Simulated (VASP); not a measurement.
# CrO2 (P4_2/mnm) in VASP: a series of runs

CrO2 is run at these levels: PBE+U; tasks: single point.

Program: VASP 6.6.1. These are calculated values, not measurements. Logs are shortened: lines on timing, memory, paths and dates and some standing lists are left out, and cuts for length are marked.

### 1 The cell of the first run

Symmetry: P4_2/mnm, No. 136, tetragonal system. Conventional cell: a = 4.421 Å, b = 4.421 Å, c = 2.917 Å, α = 90.00°, β = 90.00°, γ = 90.00°. Within 2.5 Å of Cr (site symmetry mmm) lie 6 O at 1.88 to 1.92 Å. O (site symmetry m2m) has 3 Cr at 1.88 to 1.92 Å and 1 O at 2.49 Å within 2.5 Å.

### 2 Single point, PBE+U, collinear spin, ferromagnetic start

The input, INCAR:

```
SYSTEM = CrO2
  PREC = Accurate
  ENCUT = 520
  EDIFF = 1E-7
  ISMEAR = -1
  SIGMA = 0.05
  LREAL = .False.
  LASPH = .True.
  NELM = 150
  ALGO = Normal
  ISIF = 2
  LWAVE = .False.
  LCHARG = .False.
  ISPIN = 2
  MAGMOM = 3 3 0 0 0 0
  LORBIT = 11
  LMAXMIX = 4
  LDAU = .True.
  LDAUTYPE = 2
  LDAUL = 2 -1
  LDAUU = 3.5 0
  LDAUJ = 0 0
  LDAUPRINT = 1
  GGA = PE
  NBANDS = 37
```

The input, KPOINTS:

```
regular mesh
0
Gamma
  6 6 9
  0 0 0
```

The input, POSCAR:

```
CrO2
1.0
    4.4210000000      0.0000000000      0.0000000000
    0.0000000000      4.4210000000      0.0000000000
    0.0000000000      0.0000000000      2.9170000000
Cr O
2 4
Direct
    0.0000000000      0.0000000000      0.0000000000
    0.5000000000      0.5000000000      0.5000000000
    0.3010000000      0.3010000000      0.0000000000
    0.1990000000      0.8010000000      0.5000000000
    0.6990000000      0.6990000000      0.0000000000
    0.8010000000      0.1990000000      0.5000000000
```

Potentials or basis: VASP PAW PBE potentials, release 64 (Cr_pv, O).

Launch:

```sh
cat potpaw_PBE.64/Cr_pv/POTCAR potpaw_PBE.64/O/POTCAR > POTCAR
mpirun -np 1 vasp_std > vasp.out
```

OUTCAR:

```text
SYSTEM = CrO2
   PREC = Accurate
   ENCUT = 520
   EDIFF = 1E-7
   ISMEAR = -1
   LREAL = .False.
   LASPH = .True.
   NELM = 150
   ISIF = 2
   ISPIN = 2
   LORBIT = 11
   GGA = PE

 ion  position               nearest neighbor table
   1  0.000  0.000  0.000-   3 1.88   5 1.88   4 1.92   6 1.92   4 1.92   6 1.92
   2  0.500  0.500  0.500-   4 1.88   6 1.88   5 1.92   3 1.92   3 1.92   5 1.92
   3  0.301  0.301  0.000-   1 1.88   2 1.92   2 1.92
   4  0.199  0.801  0.500-   2 1.88   1 1.92   1 1.92
   5  0.699  0.699  0.000-   1 1.88   2 1.92   2 1.92
   6  0.801  0.199  0.500-   2 1.88   1 1.92   1 1.92

  LATTYP: Found a simple tetragonal cell.
 ALAT       =     4.4210000000
 C/A-ratio  =     0.6598054739

  Lattice vectors:

 A1 = (   4.4210000000,   0.0000000000,   0.0000000000)
 A2 = (   0.0000000000,   4.4210000000,   0.0000000000)
 A3 = (   0.0000000000,   0.0000000000,   2.9170000000)

Analysis of symmetry for initial positions (statically):
=====================================================================
 Subroutine PRICEL returns:
 Original cell was already a primitive cell.

 Routine SETGRP: Setting up the symmetry group for a
 simple tetragonal supercell.

 Subroutine GETGRP returns: Found 16 space group operations
 (whereof  8 operations were pure point group operations)
 out of a pool of 16 trial point group operations.

The static configuration has the point symmetry D_2h.
 The point group associated with its full space group is D_4h.

Analysis of symmetry for dynamics (positions and initial velocities):
=====================================================================
 Subroutine PRICEL returns:
 Original cell was already a primitive cell.

 Routine SETGRP: Setting up the symmetry group for a
 simple tetragonal supercell.

 Subroutine GETGRP returns: Found 16 space group operations
 (whereof  8 operations were pure point group operations)
 out of a pool of 16 trial point group operations.

The dynamic configuration has the point symmetry D_2h.
 The point group associated with its full space group is D_4h.

Analysis of structural, dynamic, and magnetic symmetry:
=====================================================================
 Subroutine PRICEL returns:
 Original cell was already a primitive cell.

[... 220 lines left out ...]
  o =  0.5106  v = -0.0000  0.0000 -0.0000  0.0000  1.0000  0.0000  0.0000  0.0000  0.0000  0.0000      0.0000  0.0000  0.0000  0.0000  0.0000  0.0000  0.0000  0.0000  0.0000  0.0000
  o =  0.8687  v = -0.0000 -0.7071  0.0000  0.7071 -0.0000  0.0000  0.0000  0.0000  0.0000  0.0000      0.0000  0.0000  0.0000  0.0000  0.0000  0.0000  0.0000  0.0000  0.0000  0.0000
  o =  0.9516  v = -0.5623  0.0000  0.8270 -0.0000 -0.0000  0.0000  0.0000  0.0000  0.0000  0.0000      0.0000  0.0000  0.0000  0.0000  0.0000  0.0000  0.0000  0.0000  0.0000  0.0000

 number of electron      48.0000027 magnetization       4.0000055

 Free energy of the ion-electron system (eV)
  ---------------------------------------------------
  ext. energy  EPLUGINS =         0.00000000
  ---------------------------------------------------
  free energy    TOTEN  =       -44.57207677 eV

  energy without entropy =      -44.56564634  energy(sigma->0) =      -44.56886155

 E-fermi :   5.3666     XC(G=0): -11.9015

 val. band max:        5.3644278162   @ k =   0.1667   0.0000   0.4444
 cond. band min:       5.4002359536   @ k =   0.1667   0.0000   0.3333
 fundamental gap:      0.0358081374
 Fermi energy:         5.3665610064

 spin component 1

 k-point     1 :       0.0000    0.0000    0.0000
  band No.  band energies     occupation
      1     -39.4945      1.00000
      2     -39.4945      1.00000
      3     -39.4237      1.00000
      4     -39.4237      1.00000
      5     -39.2086      1.00000
      6     -39.1946      1.00000
[... 1865 lines left out ...]
     35      16.7982      0.00000
     36      16.7982      0.00000

 [... further k-points ...]

 [bands above 36 left out]

------------------------ aborting loop because EDIFF is reached ----------------------------------------

  FORCE on cell =-STRESS in cart. coord.  units (eV):
  Direction    XX          YY          ZZ          XY          YZ          ZX
  --------------------------------------------------------------------------------------
  -------------------------------------------------------------------------------------
  Total        3.4087654      3.4087654      4.7481204      0.0000000      0.0000000      0.0000000
  in kB       95.7922206     95.7922206    133.4304174      0.0000000      0.0000000      0.0000000
  external PRESSURE =     108.3382862 kB  Pullay stress =       0.0000000 kB

 VOLUME and BASIS-vectors are now :
 -----------------------------------------------------------------------------
  energy-cutoff  :      520.00
  volume of cell :       57.01
      direct lattice vectors                 reciprocal lattice vectors
     4.421000000  0.000000000  0.000000000     0.226193169  0.000000000  0.000000000
     0.000000000  4.421000000  0.000000000     0.000000000  0.226193169  0.000000000
     0.000000000  0.000000000  2.917000000     0.000000000  0.000000000  0.342817964

 POSITION                                       TOTAL-FORCE (eV/Angst)
 -----------------------------------------------------------------------------------
      0.00000      0.00000      0.00000        -0.000000     -0.000000      0.000000
      2.21050      2.21050      1.45850        -0.000000     -0.000000      0.000000
      1.33072      1.33072      0.00000        -0.029841     -0.029841      0.000000
      0.87978      3.54122      1.45850         0.029841     -0.029841      0.000000
      3.09028      3.09028      0.00000         0.029841      0.029841     -0.000000
      3.54122      0.87978      1.45850        -0.029841      0.029841     -0.000000
 -----------------------------------------------------------------------------------
    total drift:                                0.000000      0.000000      0.000000

  FREE ENERGIE OF THE ION-ELECTRON SYSTEM (eV)
  ---------------------------------------------------
  free  energy   TOTEN  =       -44.5720767728 eV

  energy  without entropy=      -44.5656463365  energy(sigma->0) =      -44.56886155

 total charge

# of ion       s       p       d       tot
------------------------------------------
    1        0.374   6.474   3.979  10.828
    2        0.374   6.474   3.979  10.828
    3        1.572   3.480   0.000   5.051
    4        1.572   3.480   0.000   5.051
    5        1.572   3.480   0.000   5.051
    6        1.572   3.480   0.000   5.051
--------------------------------------------------
tot          7.035  26.867   7.958  41.861

 magnetization (x)

# of ion       s       p       d       tot
------------------------------------------
    1        0.027   0.035   2.299   2.361
    2        0.027   0.035   2.299   2.361
    3       -0.006  -0.174   0.000  -0.179
    4       -0.006  -0.174   0.000  -0.179
    5       -0.006  -0.174   0.000  -0.179
    6       -0.006  -0.174   0.000  -0.179
--------------------------------------------------
tot          0.032  -0.624   4.597   4.005
```

OSZICAR:

```text
N       E                     dE             d eps       ncg     rms          rms(c)
DAV:   1     0.594957001851E+03    0.59496E+03   -0.26070E+04  7400   0.147E+03
DAV:   2    -0.884788123229E+01   -0.60380E+03   -0.55775E+03  7822   0.449E+02
[... 12 lines left out ...]
DAV:  15    -0.445720568402E+02   -0.95756E-04   -0.33516E-04  9056   0.115E-01    0.498E-02
DAV:  16    -0.445720730700E+02   -0.16230E-04   -0.55708E-05  8154   0.467E-02    0.348E-02
DAV:  17    -0.445720749673E+02   -0.18973E-05   -0.21302E-05  8194   0.502E-02    0.121E-02
DAV:  18    -0.445720772242E+02   -0.22569E-05   -0.86479E-06  8406   0.265E-02    0.959E-03
DAV:  19    -0.445720767938E+02    0.43036E-06   -0.20489E-06  7730   0.150E-02    0.311E-03
DAV:  20    -0.445720767728E+02    0.21052E-07   -0.17134E-07  6455   0.428E-03
   1 F= -.44572077E+02 E0= -.44568862E+02  d E =-.643044E-02  mag=     4.0000
```

Wall time 1.8 min (1 thread of Intel Xeon 6975P-C (Granite Rapids), shared host); peak memory 0.29 GiB.

What came out:

- Free energy: -44.5721 eV
- Pressure: 10.8 GPa
- Largest force: 0.042 eV/Å
- Band gap on the k mesh: zero (filled and empty bands overlap)
- Net moment: 4.00 μB per cell
- Site moments: Cr +2.36; O -0.18 μB
- Valence electrons inside the program's atomic spheres: Cr 10.83; O 5.05

Forces in eV/Å, atoms in the order of the input:
```
Cr   0.000  0.000  0.000
Cr   0.000  0.000  0.000
O   -0.030 -0.030  0.000
O    0.030 -0.030  0.000
O    0.030  0.030  0.000
O   -0.030  0.030  0.000
```

Stress tensor (GPa, compression positive):
```
 9.58  0.00  0.00
 0.00  9.58  0.00
 0.00  0.00 13.34
```

Eigenvalues of the final occupation matrices:
```csv
site,spin,trace,eigenvalues
site 1 d,1,3.16,0.39 0.43 0.51 0.87 0.95
site 1 d,2,0.86,0.06 0.08 0.10 0.30 0.31
site 2 d,1,3.16,0.39 0.43 0.51 0.87 0.95
site 2 d,2,0.86,0.06 0.08 0.10 0.30 0.31
```

Caveat: the cell stands under pressure; the run started ferromagnetic, and an antiferromagnetic order may lie lower in energy.

### 3 Single point, PBE+U, collinear spin, antiferromagnetic start

The input, INCAR:

```
PREC = Accurate
ENCUT = 520
EDIFF = 1E-6
ISMEAR = -1
SIGMA = 0.05
LREAL = False
LASPH = True
NELM = 150
ALGO = Normal
ISIF = 2
LWAVE = False
LCHARG = False
ISPIN = 2
MAGMOM = 3 -3 0 0 0 0
LORBIT = 11
LMAXMIX = 4
LDAU = True
LDAUTYPE = 2
LDAUL = 2 -1
LDAUU = 3.5 0
LDAUJ = 0 0
LDAUPRINT = 1
GGA = PE
NBANDS = 37
```

The input, KPOINTS:

```
Automatic mesh
0
Gamma
  6 6 9
```

POSCAR is that of step 2.

Potentials or basis: VASP PAW PBE potentials, release 64 (Cr_pv, O).

Launch:

```sh
cat potpaw_PBE.64/Cr_pv/POTCAR potpaw_PBE.64/O/POTCAR > POTCAR
mpirun -np 1 vasp_std > vasp.out
```

Run time: 1.7 min. Hardware: 1 thread of Intel Xeon 6975P-C (Granite Rapids), shared host; peak memory 0.29 GiB.

The run converged. Its results:

```yaml
Free_energy: -44.2195 eV
Pressure: 10.0 GPa
Largest_force: 0.319 eV/Å
Band_gap_on_the_k_mesh: 0.15 eV (least direct gap 0.63 eV)
Net_moment: 0.00 μB per cell
Site_moments: Cr +2.01, -2.01; O -0.02, +0.02 (each value once) μB
Valence_electrons_inside_the_program's_atomic_spheres: Cr 10.80; O 5.06
```

Forces in eV/Å, atoms in the order of the input:
```
Cr   0.000  0.000  0.000
Cr   0.000  0.000  0.000
O   -0.225 -0.225  0.000
O    0.225 -0.225  0.000
O    0.225  0.225  0.000
O   -0.225  0.225  0.000
```

Stress tensor (GPa, compression positive):
```
 8.07  0.00  0.00
 0.00  8.07  0.00
 0.00  0.00 13.74
```

Levels at points of the mesh, in eV from the valence-band top:
Spin up:
```csv
k point,band 20,band 21,band 22,band 23,band 24,band 25,band 26,band 27,band 28,band 29
"(0.00, 0.00, 0.00)",-2.34,-1.25,-0.87,-0.83,-0.33,0.30,1.58,2.32,2.67,3.01
"(0.50, 0.00, 0.00)",-2.34,-1.94,-1.16,-1.15,-1.02,1.04,2.57,2.72,3.39,3.73
"(0.50, 0.50, 0.00)",-2.30,-2.14,-2.09,-1.79,-1.77,1.54,1.55,2.32,2.93,3.73
```
Spin down:
```csv
k point,band 21,band 22,band 23,band 24,band 25,band 26,band 27,band 28
"(0.00, 0.00, 0.00)",-1.25,-0.87,-0.83,-0.33,0.30,1.58,2.32,2.67
"(0.50, 0.00, 0.00)",-1.94,-1.16,-1.15,-1.02,1.04,2.57,2.72,3.39
"(0.50, 0.50, 0.00)",-2.14,-2.09,-1.79,-1.77,1.54,1.55,2.32,2.93
```

Eigenvalues of the final occupation matrices:
```tsv
site	spin	trace	eigenvalues
site 1 d	1	2.98	0.28 0.38 0.41 0.95 0.96
site 1 d	2	1.00	0.07 0.09 0.17 0.33 0.35
site 2 d	1	1.00	0.07 0.09 0.17 0.33 0.35
site 2 d	2	2.98	0.28 0.38 0.41 0.95 0.96
```

Caveat: the stress differs along the axes, from 8 to 14 GPa.

The gap in the log of VASP goes by the Fermi energy; the results here count the filled bands.